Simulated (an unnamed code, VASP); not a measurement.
## Ti in VASP and in the unnamed code

Contents of POSCAR:

```
Ti
1.0
    3.0965177982      0.0000000000      0.0000000000
   -1.5482588991      2.5418607360      0.0000000000
    0.0000000000      0.0000000000      4.8007632232
Ti
2
Direct
    0.3333333333      0.6666666667      0.2500000000
    0.6666666667      0.3333333333      0.7500000000
```

INCAR.step1

```
  ALGO = Normal
  EDIFF = 1E-4
  ENCUT = 520
  GGA = PE
  ISMEAR = 1
  LASPH = True
  LCHARG = False
  LREAL = False
  LWAVE = True
  NBANDS = 19
  NELM = 100
  PREC = Accurate
  SIGMA = 0.05
```

File INCAR.step2:

```
  ALGO = Normal
  EDIFF = 1E-7
  ENCUT = 520
  ISIF = 2
  ISMEAR = 1
  ISTART = 1
  LASPH = True
  LCHARG = True
  LELF = True
  LMIXTAU = True
  LREAL = False
  LVHAR = True
  LWAVE = False
  METAGGA = R2SCAN
  NBANDS = 19
  NELM = 100
  PREC = Accurate
  SIGMA = 0.05
```

KPOINTS

```
k-points
0
Gamma
  18 18 10
```

Input for the unnamed code:

```yaml
crystal:
  lattice:
    - [3.0965177982, 0.0, 0.0]
    - [-1.5482588991, 2.541860736, 0.0]
    - [0.0, 0.0, 4.8007632232]
  atoms:
    - { symbol: Ti, position: [0.3333333333, 0.6666666667, 0.25] }
    - { symbol: Ti, position: [0.6666666667, 0.3333333333, 0.75] }
basis:
  ecutwfc: 520.0
kpoints:
  mp_grid: { grid: [18, 18, 10] }
hamiltonian:
  xc: r2scan
scf:
  occupations: { method: cold, width: 0.05 }
output:
  forces: true
  stress: true
  eigenvalues: true
```

Change from the starting cell: normal strain along x +0.0550, normal strain along z +0.0350.

Alike in both runs: task single point; functional r2SCAN; k mesh 18 × 18 × 10; no spin polarisation.

```csv
,VASP,unnamed code
version,VASP 6.6.1,unnamed code
potentials or method,"VASP PAW PBE potentials, release 64 (Ti_sv)","scalar-relativistic, plane waves, PAW"
plane-wave cutoff (eV),520,520
occupations,"methfessel-paxton of order 1, width 0.05 eV","cold, width 0.05 eV"
valence electrons in the cell,24,24
```

The unnamed code gave:

```
gap on the k mesh at the Fermi level (eV)                     : none
pressure (GPa)                                                : -8.7
traceless stress, the component that is largest in VASP (GPa) : 3.72
rms of the force components (eV/Å)                            : 0.092
```

**Question.** What did VASP give for the same quantities?

**Answer.** gap on the k mesh at the Fermi level (eV): none; pressure (GPa): -8.4; traceless stress, the component that is largest in VASP (GPa): 3.73; rms of the force components (eV/Å): 0.092.

VASP's potentials were made for PBE, not for r2SCAN. Atom by atom the forces differ by 0.000 eV/Å (rms over components). A gap of «none» marks a metal or a gap that the smearing closes.

Run times:

|  | VASP | unnamed code |
| --- | --- | --- |
| wall time | not given | 27 s |
| run on | 1 core | 1 thread |
| processor | Intel Xeon Platinum 8559C (Emerald Rapids) | Arm Neoverse V2 |
| launch command | `mpirun -np 1 vasp_std > vasp.out` | `dft run input.yaml --threads 1 --pin off --max-ram 2048MiB --backend cpu --events-out ev --progress --plain --runs-dir out` |

Each run was timed once on a host shared with other jobs, which can slow it. A run may also have computed things that aren't shown. The unnamed code was a development build.
